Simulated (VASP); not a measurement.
LiFeN, 3 atoms in the cell. Symmetry: P-6m2, No. 187, hexagonal system. Conventional cell: a = 3.101 Å, b = 3.101 Å, c = 4.145 Å, α = 90.00°, β = 90.00°, γ = 120.00°. Li (site symmetry -6m2) has 2 N at 2.07 Å and 6 Fe at 2.74 Å within 2.8 Å. Fe (site symmetry -6m2) has 3 N at 1.79 Å within 2.4 Å. Within 2.4 Å of N (site symmetry -6m2) lie 3 Fe at 1.79 Å and 2 Li at 2.07 Å. 

```yaml
Program: VASP 6.6.1
Task: single point
Functional: PBE
Potentials_or_basis: VASP PAW PBE potentials, release 64 (Li_sv, Fe, N)
Cutoff: 750 eV
k_mesh: 12 × 12 × 8
Occupations: gaussian, width 0.05 eV
Spin: collinear spin, ferromagnetic start
Starting_moments: "[0.04, 3.13, 0.33] μB"
Fixed_moment: 4.2 μB
Dipole_correction: no
Further_INCAR_settings: ALGO = Normal; EDIFF = 1e-06; NBANDS = 19
```

Potentials or basis: VASP PAW PBE potentials, release 64 (Li_sv, Fe, N).

Launch:

```sh
$ cat potpaw_PBE.64/Li_sv/POTCAR potpaw_PBE.64/Fe/POTCAR potpaw_PBE.64/N/POTCAR > POTCAR
$ mpirun -np 1 vasp_std > vasp.out
```

Hardware: 1 thread of Intel Xeon 8481C (shared host).

Task: How long does it take, and how much memory?

Result: Run time: 3.2 min on 1 thread of Intel Xeon 8481C (shared host), peak memory 0.33 GiB. Counts: scf iterations 15, k points 95.
